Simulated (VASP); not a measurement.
# ZrC: single point with PBE

The system is ZrC.

```
Zr C
1.0
     3.26976    0.00000    0.00000
    -1.63488    2.83169    0.00000
     0.00000    0.00000    2.94007
Zr C
1 1
Direct
  0.66667 0.33333 0.00000
  0.33333 0.66667 0.50000
```

The cell was generated, and may not be a known phase.

```
Program             : VASP 6.6.1
Task                : single point
Functional          : PBE
Potentials or basis : VASP PAW PBE potentials, release 64 (Zr_sv, C)
Cutoff              : 520 eV
k mesh              : 18 × 18 × 18
Occupations         : gaussian, width 0.1 eV
Spin                : no spin polarisation
```

```json
{
  "Pressure": "0.2 GPa",
  "Band gap on the k mesh": "zero (bands 8 and 9 overlap by 0.40 eV)"
}
```

Levels at points of the mesh, in eV from the Fermi level:
| k point | band 6 | band 7 | band 8 | band 9 | band 10 | band 11 |
| --- | --- | --- | --- | --- | --- | --- |
| (0.00, 0.00, 0.00) | -1.58 | -1.58 | -1.24 | 1.70 | 5.19 | 5.24 |
| (0.50, 0.00, 0.00) | -4.08 | -0.84 | -0.56 | 0.37 | 4.64 | 5.13 |
| (0.00, 0.00, 0.50) | -4.99 | -0.55 | -0.55 | 1.72 | 1.72 | 4.80 |
| (0.50, 0.00, 0.50) | -3.57 | -2.27 | -2.06 | 2.02 | 5.41 | 6.50 |

Run time: 54 s on 1 thread of Intel(R) Xeon(R) 6975P-C (Granite Rapids) (shared host), peak memory 0.26 GiB.
